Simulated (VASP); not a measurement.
# BN (Cmcm) in VASP: single point with PBE

Aim: the single point of BN with PBE.

Program: VASP 6.6.1. These are calculated values, not measurements. Logs are shortened: lines on timing, memory, paths and dates and some standing lists are left out, and cuts for length are marked.

## 1. The cell of the first run

The typed cell holds 36 atoms: a = 7.465 Å, b = 7.465 Å, c = 6.495 Å, α = 90.00°, β = 90.00°, γ = 120.00°.

## 2. Single point, PBE

INCAR reads:

```
SYSTEM = BN
PREC = Accurate
ENCUT = 600
EDIFF = 1E-6
ISMEAR = -1
SIGMA = 0.01
LREAL = Auto
LASPH = .TRUE.
NELM = 120
ALGO = Normal
ISIF = 2
LWAVE = .FALSE.
LCHARG = .FALSE.
GGA = PE
NBANDS = 96
GGA_COMPAT = .FALSE.
```

KPOINTS reads:

```
Automatic mesh
0
G
  1 1 1
  0 0 0
```

POSCAR reads:

```
BN
1.0
    7.4650312800      0.0000000000      0.0000000000
   -3.7325156400      6.4649067300      0.0000000000
    0.0000000000      0.0000000000      6.4954828800
B N
18 18
Direct
    0.1111968462      0.2221364871      0.2500000000
    0.2221364871      0.1111968462      0.7500000000
    0.1111968462      0.5554698204      0.2500000000
    0.2221364871      0.4445301796      0.7500000000
    0.1111968462      0.8888031538      0.2500000000
    0.2221364871      0.7778635129      0.7500000000
    0.4445301796      0.2221364871      0.2500000000
    0.5554698204      0.1111968462      0.7500000000
    0.4445301796      0.5554698204      0.2500000000
    0.5554698204      0.4445301796      0.7500000000
    0.4445301796      0.8888031538      0.2500000000
    0.5554698204      0.7778635129      0.7500000000
    0.7778635129      0.2221364871      0.2500000000
    0.8888031538      0.1111968462      0.7500000000
    0.7778635129      0.5554698204      0.2500000000
    0.8888031538      0.4445301796      0.7500000000
    0.7778635129      0.8888031538      0.2500000000
    0.8888031538      0.7778635129      0.7500000000
    0.1114069255      0.2219264078      0.7500000000
    0.2219264078      0.1114069255      0.2500000000
    0.1114069255      0.5552597412      0.7500000000
    0.2219264078      0.4447402588      0.2500000000
    0.1114069255      0.8885930745      0.7500000000
    0.2219264078      0.7780735922      0.2500000000
    0.4447402588      0.2219264078      0.7500000000
    0.5552597412      0.1114069255      0.2500000000
    0.4447402588      0.5552597412      0.7500000000
    0.5552597412      0.4447402588      0.2500000000
    0.4447402588      0.8885930745      0.7500000000
    0.5552597412      0.7780735922      0.2500000000
    0.7780735922      0.2219264078      0.7500000000
    0.8885930745      0.1114069255      0.2500000000
    0.7780735922      0.5552597412      0.7500000000
    0.8885930745      0.4447402588      0.2500000000
    0.7780735922      0.8885930745      0.7500000000
    0.8885930745      0.7780735922      0.2500000000
```

Potentials or basis: VASP PAW PBE potentials, release 64 (B, N).

Command:

```bash
$ cat potpaw_PBE.64/B/POTCAR potpaw_PBE.64/N/POTCAR > POTCAR
$ mpirun -np 1 vasp_gam > vasp.out
```

OUTCAR:

```text
SYSTEM = BN
   PREC = Accurate
   ENCUT = 600
   EDIFF = 1E-6
   ISMEAR = -1
   LREAL = Auto
   LASPH = .TRUE.
   NELM = 120
   ISIF = 2
   GGA = PE

 ion  position               nearest neighbor table
   1  0.111  0.222  0.250-  20 1.43  32 1.44  22 1.44
   2  0.222  0.111  0.750-  19 1.43  25 1.44  23 1.44
   3  0.111  0.555  0.250-  22 1.43  34 1.44  24 1.44
   4  0.222  0.445  0.750-  21 1.43  27 1.44  19 1.44
   5  0.111  0.889  0.250-  24 1.43  36 1.44  20 1.44
   6  0.222  0.778  0.750-  23 1.43  29 1.44  21 1.44
[... 28 lines left out ...]
  35  0.778  0.889  0.750-  18 1.43  14 1.44  12 1.44
  36  0.889  0.778  0.250-  17 1.43   5 1.44  15 1.44

  LATTYP: Found a hexagonal cell.
 ALAT       =     7.4650312800
 C/A-ratio  =     0.8701213212

  Lattice vectors:

 A1 = (   7.4650312800,   0.0000000000,   0.0000000000)
 A2 = (  -3.7325156400,   6.4649067300,   0.0000000000)
 A3 = (   0.0000000000,   0.0000000000,   6.4954828800)

Analysis of symmetry for initial positions (statically):
=====================================================================
 Subroutine PRICEL returns following result:

  LATTYP: Found a hexagonal cell.
 ALAT       =     2.4883437605
 C/A-ratio  =     2.6103639630

  Lattice vectors:

 A1 = (   2.4883437605,   0.0000000000,   0.0000000000)
 A2 = (  -1.2441718799,   2.1549689098,   0.0000000000)
 A3 = (   0.0000000000,   0.0000000000,   6.4954828800)

   9 primitive cells build up your supercell.

 Routine SETGRP: Setting up the symmetry group for a
 hexagonal supercell.

 Subroutine GETGRP returns: Found  8 space group operations
 (whereof  4 operations were pure point group operations)
 out of a pool of 24 trial point group operations.

The static configuration has the point symmetry C_2h.
 The point group associated with its full space group is D_2h.

Analysis of symmetry for dynamics (positions and initial velocities):
=====================================================================
 Subroutine PRICEL returns following result:

  LATTYP: Found a hexagonal cell.
 ALAT       =     2.4883437605
 C/A-ratio  =     2.6103639630

  Lattice vectors:

 A1 = (   2.4883437605,   0.0000000000,   0.0000000000)
 A2 = (  -1.2441718799,   2.1549689098,   0.0000000000)
 A3 = (   0.0000000000,   0.0000000000,   6.4954828800)

   9 primitive cells build up your supercell.

 Routine SETGRP: Setting up the symmetry group for a
 hexagonal supercell.

 Subroutine GETGRP returns: Found  8 space group operations
 (whereof  4 operations were pure point group operations)
 out of a pool of 24 trial point group operations.

The dynamic configuration has the point symmetry C_2h.
 The point group associated with its full space group is D_2h.

 Subroutine INISYM returns: Found  8 space group operations
 (whereof  4 operations are pure point group operations),
 and found     9 'primitive' translations

----------------------------------------------------------------------------------------

                                     Primitive cell

  volume of cell :      34.8308

  direct lattice vectors                    reciprocal lattice vectors
     2.488343760  0.000000000  0.000000000     0.401873735  0.232021909  0.000000000
    -1.244171880  2.154968910  0.000000000     0.000000000  0.464043818  0.000000000
     0.000000000  0.000000000  6.495482880     0.000000000  0.000000000  0.153953142

  length of vectors
     2.488343760  2.488343760  6.495482880     0.464043818  0.464043818  0.153953142

  position of ions in fractional coordinates (direct lattice)
     0.333590539  0.666409461  0.250000000
     0.666409461  0.333590539  0.750000000
     0.334220776  0.665779223  0.750000000
     0.665779223  0.334220777  0.250000000

  ion indices of the primitive-cell ions
   primitive index   ion index
                 1           1
                 2           2
                 3          19
                 4          20

----------------------------------------------------------------------------------------

 KPOINTS: Automatic mesh

Automatic generation of k-mesh.
 Grid dimensions read from file:
 generate k-points for:    1    1    1

 Generating k-lattice:

  Cartesian coordinates                     Fractional coordinates (reciprocal lattice)
     0.133957912  0.077340636  0.000000000     1.000000000  0.000000000  0.000000000
     0.000000000  0.154681273  0.000000000     0.000000000  1.000000000  0.000000000
     0.000000000  0.000000000  0.153953142     0.000000000  0.000000000  1.000000000

  Length of vectors
     0.154681273  0.154681273  0.153953142

  Shift w.r.t. Gamma in fractional coordinates (k-lattice)
     0.000000000  0.000000000  0.000000000

 Subroutine IBZKPT returns following result:
 ===========================================

 Found      1 irreducible k-points:

 Following reciprocal coordinates:
            Coordinates               Weight
  0.000000  0.000000  0.000000      1.000000
   k-points           NKPTS =      1   k-points in BZ     NKDIM =      1   number of bands    NBANDS=     96
   number of dos      NEDOS =    301   number of ions     NIONS =     36
   total plane-waves  NPLWV = 194400
   dimension x,y,z NGX =    60 NGY =   60 NGZ =   54
   dimension x,y,z NGXF=   120 NGYF=  120 NGZF=  108
   ions per type =              18  18
   NGX,Y,Z   is equivalent  to a cutoff of  13.36, 13.36, 13.82 a.u.
   NGXF,Y,Z  is equivalent  to a cutoff of  26.72, 26.72, 27.64 a.u.
 SYSTEM =  BN
   PREC   = accura    normal or accurate (medium, high low for compatibility)
   ISTART =      0    job   : 0-new  1-cont  2-samecut
   ICHARG =      2    charge: 1-file 2-atom 10-const
   ISPIN  =      1    spin polarized calculation?
   LNONCOLLINEAR =      F non collinear calculations
   LSORBIT =      F    spin-orbit coupling
   LASPH  =      T    aspherical Exc in radial PAW
   ENCUT  =  600.0 eV  44.10 Ry    6.64 a.u.  14.91 14.91 12.97*2*pi/ulx,y,z
   NELM   =    120;   NELMIN=  2; NELMDL= -5     # of ELM steps
   EDIFF  = 0.1E-05   stopping-criterion for ELM
   LREAL  =      T    real-space projection
   EDIFFG = 0.1E-04   stopping-criterion for IOM
   NSW    =      0    number of steps for IOM
   IBRION =     -1    ionic relax: 0-MD 1-quasi-New 2-CG
   NFREE  =      0    steps in history (QN), initial steepest desc. (CG)
   ISIF   =      2    stress and relaxation
   ISYM   =      2    0-nonsym 1-usesym 2-fastsym
   POTIM  = 0.5000    time-step for ionic-motion
   TEBEG  =    0.0;   TEEND  =   0.0 temperature during run
   PSTRESS=    0.0 pullay stress
   NELECT =     144.0000    total number of electrons
   NUPDOWN=      -1.0000    fix difference up-down
   EMIN   =  10.00;   EMAX   =-10.00  energy-range for DOS
   EFERMI =   0.00;   METHOD = LEGACY
   ISMEAR =    -1;   SIGMA  =   0.01  broadening in eV -4-tet -1-fermi 0-gaus
   EFERMI_NEDOS =   21; number of points for ismear=-14 and -15
   IALGO  =     38    algorithm
   IMIX   =      4    mixing-type and parameters
     AMIX     =   0.40;   BMIX     =  1.00
     AMIX_MAG =   1.60;   BMIX_MAG =  1.00
  volume/ion in A,a.u.               =       8.71        58.76
  Fermi-wavevector in a.u.,A,eV,Ry     =   1.263166  2.387038 21.709310  1.595589
  Thomas-Fermi vector in A             =   2.396537
   LORBIT       =      0    0 simple, 1 ext, 2 COOP (PROOUT), +10 PAW based schemes
   GGA     = PE    functional components
   LHFCALC =     F    Hartree Fock is set to
   AEXX    =    0.0000 exact exchange contribution
   IVDW    =     0    specifies the selected vdW correction
   LEPSILON=     F    determine dielectric tensor
   LRPA    =     F    only Hartree local field effects (RPA)
 non-spin polarized calculation
  energy-cutoff  :      600.00
  volume of cell :      313.48
 maximum number of plane-waves:      5218
 NGX is ok and might be reduce to    60

 number of electron     143.9999978 magnetization

 Free energy of the ion-electron system (eV)
  ---------------------------------------------------
  ext. energy  EPLUGINS =         0.00000000
  ---------------------------------------------------
  free energy    TOTEN  =      -313.37097580 eV

  energy without entropy =     -313.37097580  energy(sigma->0) =     -313.37097580

 E-fermi :   2.7974     XC(G=0): -10.2267

 val. band max:        2.5168033420   @ k =   0.0000   0.0000   0.0000
 cond. band min:       7.4889194296   @ k =   0.0000   0.0000   0.0000
 fundamental gap:      4.9721160876
 Fermi energy:         2.7974143139

 k-point     1 :       0.0000    0.0000    0.0000
  band No.  band energies     occupation
      1     -15.3324      2.00000
      2     -14.9844      2.00000
      3     -13.3066      2.00000
      4     -13.3066      2.00000
      5     -13.3013      2.00000
      6     -13.3013      2.00000
[... 76 lines left out ...]
     83       9.5215      0.00000
     84      10.4371      0.00000
 [bands above 84 left out]

------------------------ aborting loop because EDIFF is reached ----------------------------------------

  FORCE on cell =-STRESS in cart. coord.  units (eV):
  Direction    XX          YY          ZZ          XY          YZ          ZX
  --------------------------------------------------------------------------------------
  -------------------------------------------------------------------------------------
  Total       21.4339240     20.2368156     11.8139820     -1.0367263      0.0000000      0.0000000
  in kB      109.5486251    103.4302130     60.3811735     -5.2987003      0.0000000      0.0000000
  external PRESSURE =      91.1200039 kB  Pullay stress =       0.0000000 kB

 VOLUME and BASIS-vectors are now :
 -----------------------------------------------------------------------------
  energy-cutoff  :      600.00
  volume of cell :      313.48
      direct lattice vectors                 reciprocal lattice vectors
     7.465031280  0.000000000  0.000000000     0.133957912  0.077340636  0.000000000
    -3.732515640  6.464906730  0.000000000     0.000000000  0.154681273  0.000000000
     0.000000000  0.000000000  6.495482880     0.000000000  0.000000000  0.153953142

 POSITION                                       TOTAL-FORCE (eV/Angst)
 -----------------------------------------------------------------------------------
      0.00096      1.43609      1.62387        -0.186830      0.107866     -0.000000
      1.24321      0.71888      4.87161         0.186830     -0.107866      0.000000
     -1.24321      3.59106      1.62387        -0.186830      0.107866     -0.000000
     -0.00096      2.87385      4.87161         0.186830     -0.107866     -0.000000
     -2.48738      5.74603      1.62387        -0.186830      0.107866     -0.000000
     -1.24513      5.02882      4.87161         0.186830     -0.107866      0.000000
[... 28 lines left out ...]
      2.49166      5.74467      4.87161        -0.191678      0.110665      0.000000
      3.72920      5.03017      1.62387         0.191678     -0.110665      0.000000
 -----------------------------------------------------------------------------------
    total drift:                                0.000000      0.000000     -0.000000

  FREE ENERGIE OF THE ION-ELECTRON SYSTEM (eV)
  ---------------------------------------------------
  free  energy   TOTEN  =      -313.3709757953 eV

  energy  without entropy=     -313.3709757953  energy(sigma->0) =     -313.37097580
```

Run time: 95 s. Hardware: 1 thread of Intel Xeon 8481C, shared host; peak memory 0.42 GiB.

What came out:

* Free energy: -313.3710 eV
* Pressure: 9.1 GPa
* Largest force: 0.221 eV/Å
* Band gap on the k mesh: 4.97 eV

Forces on the atoms (eV/Å):
```
B   -0.187  0.108  0.000
B    0.187 -0.108  0.000
B   -0.187  0.108  0.000
B    0.187 -0.108  0.000
B   -0.187  0.108  0.000
B    0.187 -0.108  0.000
B   -0.187  0.108  0.000
B    0.187 -0.108  0.000
B   -0.187  0.108  0.000
B    0.187 -0.108  0.000
B   -0.187  0.108  0.000
B    0.187 -0.108  0.000
B   -0.187  0.108  0.000
B    0.187 -0.108  0.000
B   -0.187  0.108  0.000
B    0.187 -0.108  0.000
B   -0.187  0.108  0.000
B    0.187 -0.108  0.000
N   -0.192  0.111  0.000
N    0.192 -0.111  0.000
N   -0.192  0.111  0.000
N    0.192 -0.111  0.000
N   -0.192  0.111  0.000
N    0.192 -0.111  0.000
N   -0.192  0.111  0.000
N    0.192 -0.111  0.000
N   -0.192  0.111  0.000
N    0.192 -0.111  0.000
N   -0.192  0.111  0.000
N    0.192 -0.111  0.000
N   -0.192  0.111  0.000
N    0.192 -0.111  0.000
N   -0.192  0.111  0.000
N    0.192 -0.111  0.000
N   -0.192  0.111  0.000
N    0.192 -0.111  0.000
```

Caveat: the k points lie up to 0.97 Å⁻¹ apart; this functional lacks dispersion, which binds layers or chains, so the pressure and a relaxed spacing across them are unreliable.
